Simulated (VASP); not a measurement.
Wanted: the native input for a VASP 6.6.1 run.

```
Task                   : single point
Functional             : PBE
Dispersion             : D3(BJ)
Potentials or basis    : VASP PAW PBE potentials, release 64 (O, Hf_pv, Cl)
Cutoff                 : 520 eV
k mesh                 : 9 × 9 × 1
Occupations            : gaussian, width 0.05 eV
Spin                   : collinear spin
Starting moments       : [0.0, 0.0, 0.0, 0.0, 0.0, 0.0, 1.0] μB
Dipole correction      : yes
Further INCAR settings : ALGO = Normal; EDIFF = 1e-06; NBANDS = 38; NELMDL = -8
```

The structure of Hf2ClO4 lies in POSCAR:

```
Hf2ClO4
1.0
    3.5874453701      0.0000000000      0.0000000000
   -1.7937226850      3.1068188252      0.0000000000
    0.0000000000      0.0000000000     21.4612281329
O Hf Cl
4 2 1
Direct
    0.0000000000      0.0000000000      0.1863826234
    0.3333333333      0.6666666667      0.2546251504
    0.6666666667      0.3333333333      0.3182215794
    0.0000000000      0.0000000000      0.3895969085
    0.6666666667      0.3333333333      0.2205038869
    0.3333333333      0.6666666667      0.3527665830
    0.1666666667      0.3333333333      0.4921073513
```

The input as run:

INCAR

```
PREC     = Accurate       # precision mode
ENCUT    = 520            # plane-wave cutoff, eV
EDIFF    = 1E-6           # SCF threshold, eV
ISMEAR   = 0              # smearing method
SIGMA    = 0.05           # smearing width, eV
LREAL    = False          # projectors in reciprocal space
LASPH    = True           # aspherical terms in the spheres
NELM     = 200            # most SCF steps
ALGO     = Normal         # electronic algorithm
ISIF     = 2              # what is computed and relaxed
LWAVE    = False          # write WAVECAR
LCHARG   = False          # write CHGCAR
ISPIN    = 2              # spin polarisation
MAGMOM   = 0 0 0 0 0 0 1  # initial moments
LORBIT   = 11             # projections on sites
LMAXMIX  = 4              # l up to which the mixer works
LDIPOL   = True         
IDIPOL   = 3            
DIPOL    = 0.5 0.5 0.316
GGA      = PE             # functional
IVDW     = 12             # dispersion correction
NBANDS   = 38             # bands
GGA_COMPAT= False        
NELMDL   = -8
```

KPOINTS

```
Automatic mesh
0
Gamma
  9 9 1
```

Potentials or basis: VASP PAW PBE potentials, release 64 (O, Hf_pv, Cl).

Command:

```console
$ cat potpaw_PBE.64/O/POTCAR potpaw_PBE.64/Hf_pv/POTCAR potpaw_PBE.64/Cl/POTCAR > POTCAR
$ mpirun -np 1 vasp_std > vasp.out
```

It gave:

```json
{
  "Largest force": "1.174 eV/Å",
  "Band gap on the k mesh": "0.07 eV (least direct gap 0.34 eV)",
  "Net moment": "1.00 μB per cell",
  "Site moments": "O +0.00, +0.02, +0.18 (each value once); Hf -0.00, +0.01; Cl +0.58 μB",
  "Valence electrons inside the program's atomic spheres": "O 5.03, 5.13, 5.12, 4.99; Hf 8.18, 8.13; Cl 4.95",
  "Dispersion energy per atom": "-0.163 eV"
}
```

Caveat: spin-orbit coupling is left out, which moves the levels of the heavy elements.

It took 21 min on 1 thread of Oxide Virtual Turin-like Processor (shared host), peak memory 0.62 GiB.
